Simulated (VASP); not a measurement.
# BN (R3m) in VASP: a series of runs, part 2 of 2

VASP 6.6.1.

### Step 3. Elastic constants, PBEsol

This run uses another cell than the first one, of 6.89 Å³/atom.

Contents of INCAR:

```
  PREC = Accurate
  ENCUT = 600
  EDIFF = 1E-8
  ISMEAR = 0
  SIGMA = 0.01
  LREAL = F
  LASPH = T
  NELM = 60
  ALGO = Normal
  ISIF = 3
  LWAVE = F
  LCHARG = F
  GGA = PS
  NBANDS = 11
  IBRION = 6
  NFREE = 2
  POTIM = 0.015
  NSW = 1
```

Contents of KPOINTS:

```
Automatic mesh
0
Gamma
  12 12 12
```

Contents of POSCAR:

```
BN
1.0
    1.2345583848      0.7127726158      2.6117719362
   -1.2345583848      0.7127726158      2.6117719362
    0.0000000000     -1.4255452315      2.6117719361
B N
1 1
Direct
    1.0021067294      1.0021067294      1.0021067294
    0.3303262706      0.3303262706      0.3303262706
```

Potentials or basis: VASP PAW PBE potentials, release 64 (B, N).

Command:

```sh
cat potpaw_PBE.64/B/POTCAR potpaw_PBE.64/N/POTCAR > POTCAR
mpirun -np 1 vasp_std > vasp.out
```

Wall time 6 min (1 thread of Intel Xeon 6975P-C (Granite Rapids), shared host); peak memory 0.41 GiB.

Results (log left out):

| Quantity | Value |
| --- | --- |
| Voigt bulk modulus | 377 GPa |
| Highest phonon frequency at Γ, LO-TO splitting left out | 1439 cm⁻¹ |

Phonon frequencies in cm⁻¹ (negative: imaginary):
```
              q point          frequencies
(0.000, 0.000, 0.000)  0 0 0 618 1439 1439
```

Elastic tensor in Voigt notation (GPa, in the Cartesian axes of the cell as first typed):
```
1201  326   43   23    0    0
 326 1201   43  -23    0    0
  43   43  167    0    0    0
  23  -23    0   39    0    0
   0    0    0    0   39   23
   0    0    0    0   23  437
```

Clamped-ion elastic tensor (GPa):
```
1268  260   40   28    0    0
 260 1268   40  -28    0    0
  40   40  195    0    0    0
  28  -28    0   40    0    0
   0    0    0    0   40   28
   0    0    0    0   28  504
```

Pressure term: the pressures along x, y and z are 22.5, 22.5 and 21.7 GPa, from OUTCAR's first "in kB" line. With IBRION = 6, VASP's tables follow a convention in which the nine constants of the upper-left block (C11, C12, …, C33) lack the cell's pressure, while stability, moduli and sound speeds follow from the slopes of stress against strain, which include it. So each of those nine had the mean of the pressures along its two axes added, and the others, such as C44, are unchanged. For a stress that isn't hydrostatic this is approximate, and the constants may still be off by about 0.79 GPa. That makes C11 1201 GPa in place of 1179, and the Voigt bulk modulus 377 GPa in place of 355.

Caveat: the cell is under stress, which shifts elastic constants; the PAW data sets were made with another functional, which shifts forces and pressure a little.

### Step 4. Elastic constants, PBEsol

This run uses another cell than the first one, of 7.52 Å³/atom.

Contents of INCAR:

```
ALGO = Normal ; EDIFF = 1E-8
ENCUT = 600 ; GGA = PS
IBRION = 6 ; ISIF = 3
ISMEAR = 0 ; LASPH = T
LCHARG = F ; LREAL = F
LWAVE = F ; NBANDS = 11
NELM = 80 ; NFREE = 2
NSW = 1 ; POTIM = 0.015
PREC = Accurate ; SIGMA = 0.01
```

Contents of KPOINTS:

```
k-points
0
Gamma
  12 12 12
```

Contents of POSCAR:

```
BN
1.0
    1.2421494031      0.7171552922      2.8146716247
   -1.2421494031      0.7171552922      2.8146716247
    0.0000000000     -1.4343105845      2.8146716247
B N
1 1
Direct
    1.0005644454      1.0005644454      1.0005644454
    0.3318685546      0.3318685546      0.3318685546
```

Command:

```sh
cat potpaw_PBE.64/B/POTCAR potpaw_PBE.64/N/POTCAR > POTCAR
mpirun -np 1 vasp_std > vasp.out
```

Wall time 13 min (1 thread of Intel Xeon 6975P-C (Granite Rapids), shared host); peak memory 0.45 GiB.

The run converged. Its results:

* Voigt bulk modulus: 322 GPa
* Highest phonon frequency at Γ, LO-TO splitting left out: 1407 cm⁻¹

Phonon frequencies in cm⁻¹ (negative: imaginary):
```
              q point          frequencies
(0.000, 0.000, 0.000)  0 0 0 685 1407 1407
```

Elastic tensor in Voigt notation (GPa, in the Cartesian axes of the cell as first typed):
```
1083  277   18   13    0    0
 277 1083   18  -13    0    0
  18   18  112    0    0    0
  13  -13    0   21    0    0
   0    0    0    0   21   13
   0    0    0    0   13  403
```

Clamped-ion elastic tensor (GPa):
```
1136  223   17   14    0    0
 223 1136   17  -14    0    0
  17   17  117    0    0    0
  14  -14    0   21    0    0
   0    0    0    0   21   14
   0    0    0    0   14  457
```

Pressure term: here the pressures along x, y and z are 11.4, 11.4 and 10.6 GPa, so each of the nine constants of the upper-left block (C11, C12, …, C33) had the mean of the pressures along its two axes added. For a stress that isn't hydrostatic this is approximate, and the constants may still be off by about 0.77 GPa. That makes C11 1083 GPa in place of 1071, and the Voigt bulk modulus 322 GPa in place of 311.

Caveat: the cell is under stress, which shifts elastic constants; the PAW data sets were made with another functional, which shifts forces and pressure a little.

### Step 5. Elastic constants, PBEsol

This run uses another cell than the first one, of 8.10 Å³/atom.

Contents of INCAR:

```
PREC = Accurate
ENCUT = 600
EDIFF = 1E-8
ISMEAR = 0
SIGMA = 0.01
LREAL = F
LASPH = T
NELM = 100
ALGO = Normal
ISIF = 3
LWAVE = F
LCHARG = F
GGA = PS
IBRION = 6
NFREE = 2
POTIM = 0.015
NSW = 1
```

Contents of KPOINTS:

```
Automatic mesh
0
Gamma
  12 12 12
```

Contents of POSCAR:

```
BN
1.0
    1.2471332907      0.7200327411      3.0057928842
   -1.2471332907      0.7200327411      3.0057928842
    0.0000000000     -1.4400654822      3.0057928842
B N
1 1
Direct
    1.0000101048      1.0000101048      1.0000101048
    0.3324228952      0.3324228952      0.3324228952
```

Potentials or basis: VASP PAW PBE potentials, release 64 (B, N).

Command:

```sh
cat potpaw_PBE.64/B/POTCAR potpaw_PBE.64/N/POTCAR > POTCAR
mpirun -np 1 vasp_std > vasp.out
```

OUTCAR:

```text
PREC = Accurate
   ENCUT = 600
   EDIFF = 1E-8
   ISMEAR = 0
   LREAL = F
   LASPH = T
   NELM = 100
   ISIF = 3
   GGA = PS
   IBRION = 6
   NFREE = 2
   POTIM = 0.015
   NSW = 1

 ion  position               nearest neighbor table
   1  0.000  0.000  0.000-   2 1.44   2 1.44   2 1.44
   2  0.332  0.332  0.332-   1 1.44   1 1.44   1 1.44

[... 713 lines left out ...]
             X         Y         Z           dx          dy          dz
      0.000000  0.000000  0.000091    -0.751187   -0.000067   -0.000000
      0.000000  0.000000  2.997583     0.660090    0.000059   -0.000000
[... 21 lines left out ...]
   6 f/i=    0.001272 THz     0.007991 2PiTHz    0.042424 cm-1     0.005260 meV
             X         Y         Z           dx          dy          dz
      0.000000  0.000000  0.000091    -0.000000   -0.000000   -0.660133
      0.000000  0.000000  2.997583    -0.000000   -0.000000   -0.751149

--------------------------------------------------------------------------------------------------------

 ELASTIC MODULI CONTR FROM IONIC RELAXATION (kBar)
 Direction    XX          YY          ZZ          XY          YZ          ZX
 --------------------------------------------------------------------------------
 XX        -452.7974    451.9708      2.2166      0.0000     -4.6677      0.0000
 YY         451.9708   -452.7974      2.2166     -0.0000      4.6677     -0.0000
 ZZ           2.2166      2.2166    -11.8867     -0.0000      0.0000     -0.0000
 XY           0.0000     -0.0000     -0.0000   -452.3841      0.0000     -4.6677
 YZ          -4.6677      4.6677      0.0000      0.0000     -0.0482      0.0000
 ZX           0.0000     -0.0000     -0.0000     -4.6677      0.0000     -0.0482
 --------------------------------------------------------------------------------

 TOTAL ELASTIC MODULI (kBar)
 Direction    XX          YY          ZZ          XY          YZ          ZX
 --------------------------------------------------------------------------------
 XX        9875.3965   2378.2712     20.9464      0.0000     73.4522      0.0000
 YY        2378.2712   9875.3965     20.9464     -0.0000    -73.4522     -0.0000
 ZZ          20.9464     20.9464    606.6630      0.0000      0.0000     -0.0000
 XY           0.0000     -0.0000      0.0000   3748.5626      0.0000     73.4521
 YZ          73.4522    -73.4522      0.0000      0.0000    115.2062      0.0000
 ZX           0.0000     -0.0000     -0.0000     73.4521      0.0000    115.2080
 --------------------------------------------------------------------------------
```

stdout:

```text
POSCAR found type information on POSCAR B N
 POSCAR found :  2 types and       2 ions
 scaLAPACK will be used
 -----------------------------------------------------------------------------
|                                                                             |
|                                                                             |
|     You enforced a specific xc type in the INCAR file but a different       |
|     I HOPE YOU KNOW WHAT YOU ARE DOING!                                     |
[... 40 lines left out ...]
 Finite differences progress:
 bond charge predicted
 Finite differences progress:
 bond charge predicted
 Finite differences progress:
 bond charge predicted
 Finite differences progress:
 bond charge predicted
 Finite differences progress:
 bond charge predicted
 Finite differences progress:
 bond charge predicted
 Finite differences progress:
```

Run time: 11 min. Hardware: 1 thread of Intel Xeon 6975P-C (Granite Rapids), shared host; peak memory 0.39 GiB.

What came out:

| Quantity | Value |
| --- | --- |
| Voigt bulk modulus | 285 GPa |
| Highest phonon frequency at Γ, LO-TO splitting left out | 1385 cm⁻¹ |

Phonon frequencies in cm⁻¹ (negative: imaginary):
```tsv
q point	frequencies
(0.000, 0.000, 0.000)	0 0 0 719 1385 1385
```

Elastic tensor in Voigt notation (GPa, in the Cartesian axes of the cell as first typed):
```
993 243   7   7   0   0
243 993   7  -7   0   0
  7   7  65   0   0   0
  7  -7   0  12   0   0
  0   0   0   0  12   7
  0   0   0   0   7 375
```

Clamped-ion elastic tensor (GPa):
```
1038  198    7    8    0    0
 198 1038    7   -8    0    0
   7    7   67    0    0    0
   8   -8    0   12    0    0
   0    0    0    0   12    8
   0    0    0    0    8  420
```

Pressure term: here the pressures along x, y and z are 5.4, 5.4 and 4.7 GPa, so each of the nine constants of the upper-left block (C11, C12, …, C33) had the mean of the pressures along its two axes added. For a stress that isn't hydrostatic this is approximate, and the constants may still be off by about 0.67 GPa. That makes C11 993 GPa in place of 988, and the Voigt bulk modulus 285 GPa in place of 280. The table in the OUTCAR excerpt is as VASP printed it.

Caveat: the cell is under stress, which shifts elastic constants; the PAW data sets were made with another functional, which shifts forces and pressure a little.
